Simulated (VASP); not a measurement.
Fe, 1 atom in the cell. The structure is cubic, space group Im-3m (No. 229). Conventional cell: a = 2.886 Å, b = 2.886 Å, c = 2.886 Å, α = 90.00°, β = 90.00°, γ = 90.00°. Within 3.3 Å of Fe (site symmetry m-3m) lie 14 Fe at 2.50 to 2.89 Å. 

```yaml
Program: VASP 6.6.1
Task: single point
Functional: PBE
Potentials_or_basis: VASP PAW PBE potentials, release 64 (Fe)
Cutoff: 600 eV
k_mesh: 16 × 16 × 16
Occupations: methfessel-paxton, width 0.01 eV
Spin: collinear spin, ferromagnetic start
Starting_moments: "[4.5] μB"
Dipole_correction: no
Further_INCAR_settings: ALGO = Normal; EDIFF = 1e-06; NBANDS = 14
```

Potentials or basis: VASP PAW PBE potentials, release 64 (Fe).

The run is started by

```sh
$ cat potpaw_PBE.64/Fe/POTCAR > POTCAR
$ mpirun -np 1 vasp_std > vasp.out
```

Hardware: 1 thread of Intel Xeon 8481C, on a shared host.

Q: Estimate the wall time of this run.

A: Run time: 41 s on 1 thread of Intel Xeon 8481C, with other jobs on the host, peak memory 0.17 GiB. Counts: scf iterations 13, k points 145.
